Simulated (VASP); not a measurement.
Wanted: the native input for a VASP 6.6.1 run.

| Property | Result |
| --- | --- |
| Task | single point |
| Functional | revPBE |
| Dispersion | D3(BJ) |
| Potentials or basis | VASP PAW PBE potentials, release 64 (Ga_d, N) |
| Cutoff | 520 eV |
| k mesh | 12 × 12 × 1 |
| Occupations | gaussian, width 0.03 eV |
| Spin | no spin polarisation |
| Dipole correction | yes |
| Further INCAR settings | ALGO = Normal; EDIFF = 1e-06; NBANDS = 16; NELMDL = -8 |

The structure of GaN lies in POSCAR:

```
GaN
1.0
    3.2169218088      0.0000000000      0.0000000000
   -1.6084609044      2.7859360084      0.0000000000
    0.0000000000      0.0000000000     23.8000000000
Ga N
1 1
Direct
    0.3333333333      0.6666666667      0.2941176471
    0.6666666667      0.3333333333      0.2941176471
```

The input as run:

INCAR

```
SYSTEM = GaN
PREC = Accurate ; ENCUT = 520
EDIFF = 1E-6 ; ISMEAR = 0
SIGMA = 0.03 ; LREAL = .False.
LASPH = .True. ; NELM = 120
ALGO = Normal ; ISIF = 2
LWAVE = .False. ; LCHARG = .False.
LDIPOL = .True. ; IDIPOL = 3
DIPOL = 0.5 0.5 0.294 ; GGA = RE
IVDW = 12 ; NBANDS = 16
GGA_COMPAT = .False. ; NELMDL = -8
```

KPOINTS

```
regular mesh
0
Gamma
  12 12 1
  0 0 0
```

Potentials or basis: VASP PAW PBE potentials, release 64 (Ga_d, N).

Run with:

```console
$ cat potpaw_PBE.64/Ga_d/POTCAR potpaw_PBE.64/N/POTCAR > POTCAR
$ mpirun -np 1 vasp_std > vasp.out
```

It gave:

```yaml
Band_gap_on_the_k_mesh: 2.19 eV (least direct gap 2.49 eV)
Dispersion_energy_per_atom: -0.179 eV
```

It took 3 min on 1 thread of Intel Xeon 8259CL, with other jobs on the host, peak memory 0.34 GiB.
